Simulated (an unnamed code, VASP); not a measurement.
# LiF in VASP and in the unnamed code

```
Li F
1.0
     6.61684    0.00000    0.00000
     0.00000    6.61684    0.00000
     0.00000    0.00000    4.04670
Li F
8 8
Direct
  0.64627 0.85373 0.99978
  0.64627 0.14627 0.49978
  0.35373 0.85373 0.49978
  0.35373 0.14627 0.99978
  0.14627 0.35373 0.50022
  0.85373 0.64627 0.50022
  0.14627 0.64627 0.00022
  0.85373 0.35373 0.00022
  0.65018 0.84982 0.49996
  0.34982 0.15018 0.49996
  0.65018 0.15018 0.99996
  0.34982 0.84982 0.99996
  0.15018 0.34982 0.00004
  0.15018 0.65018 0.50004
  0.84982 0.34982 0.50004
  0.84982 0.65018 0.00004
```

Alike in both runs: functional PBE; k mesh 4 × 4 × 4; occupations gaussian, width 0.1 eV; no spin polarisation.

The unnamed code relaxed the structure, and its values are those at the end. VASP's run is a single point on that final structure, the one shown.

```csv
,VASP,unnamed code
version,VASP 6.6.1,unnamed code
potentials or method,"VASP PAW PBE potentials, release 64 (Li_sv, F)","scalar-relativistic, plane waves, PAW"
plane-wave cutoff (eV),520,420
valence electrons in the cell,80,80
```

|  | VASP | unnamed code | unnamed code less VASP |
| --- | --- | --- | --- |
| gap on the k mesh at the Fermi level (eV) | 6.89 | 6.90 | +0.008 |
| least direct gap on the mesh (eV) | 6.89 | 6.90 | +0.008 |
| rms of the force components (eV/Å) | 0.003 | 0.004 | +0.0017 |

With one functional, cell and mesh, what is left measures potentials, basis and numerics.

Noted on VASP's run: the cutoff is under 1.25 times that of the potentials, so the pressure is a little rough.

Time and hardware:

|  | VASP | unnamed code |
| --- | --- | --- |
| wall time | not given | 173 s |
| run on | 1 core | 1 thread |
| processor | Intel Xeon 6975P-C (Granite Rapids) | Arm Neoverse V1 |
| launch command | `mpirun -np 1 vasp_std > vasp.out` | `dft run input.yaml --threads 1 --pin off --max-ram 2560MiB --backend cpu --events-out ev --progress --plain --runs-dir out` |

Each time is that of a single run on a host shared with other jobs, which can slow it. The unnamed code's time covers its whole relaxation, of 14 steps. The unnamed code was a development build.
